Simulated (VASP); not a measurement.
Set up this calculation in VASP 6.6.1, as the native input.

```yaml
Task: single point
Functional: PBE
Potentials_or_basis: VASP PAW PBE potentials, release 64 (Al)
Cutoff: 500 eV
k_mesh: 15 × 15 × 15, shifted
Occupations: gaussian, width 0.025 eV
Spin: no spin polarisation
Dipole_correction: no
Further_INCAR_settings: ALGO = Normal; EDIFF = 1e-06; NBANDS = 8
```

The structure of Al lies in POSCAR:

```
Al
1.0
    2.6979505598      0.0000000000      0.0000000000
    0.0000000000      2.6979505598      0.0000000000
    0.0000000000      0.0000000000      2.6979505598
Al
1
Direct
    0.0000000000      0.0000000000      0.0000000000
```

These files were run (other wordings do the same):

INCAR

```
SYSTEM = Al
PREC     = Accurate       ! precision mode
ENCUT    = 500            ! plane-wave cutoff, eV
EDIFF    = 1E-6           ! SCF threshold, eV
ISMEAR   = 0              ! smearing method
SIGMA    = 0.025          ! smearing width, eV
LREAL    = .FALSE.        ! projectors in reciprocal space
LASPH    = .TRUE.         ! aspherical terms in the spheres
NELM     = 120            ! most SCF steps
ALGO     = Normal         ! electronic algorithm
ISIF     = 2              ! what is computed and relaxed
LWAVE    = .FALSE.        ! write WAVECAR
LCHARG   = .TRUE.         ! write CHGCAR
GGA      = PE             ! functional
LELF     = .TRUE.         ! ELF
LVHAR    = .TRUE.       
NBANDS   = 8              ! bands
GGA_COMPAT= .FALSE.
```

KPOINTS

```
Automatic mesh
0
Gamma
  15 15 15
  0.5 0.5 0.5
```

Potentials or basis: VASP PAW PBE potentials, release 64 (Al).

The run is started by

```bash
$ cat potpaw_PBE.64/Al/POTCAR > POTCAR
$ mpirun -np 1 vasp_std > vasp.out
```

It gave:

```
Pressure : 1.6 GPa
```

It took 13 s on 1 thread of AMD EPYC 7R13, on a shared host, peak memory 0.1 GiB.
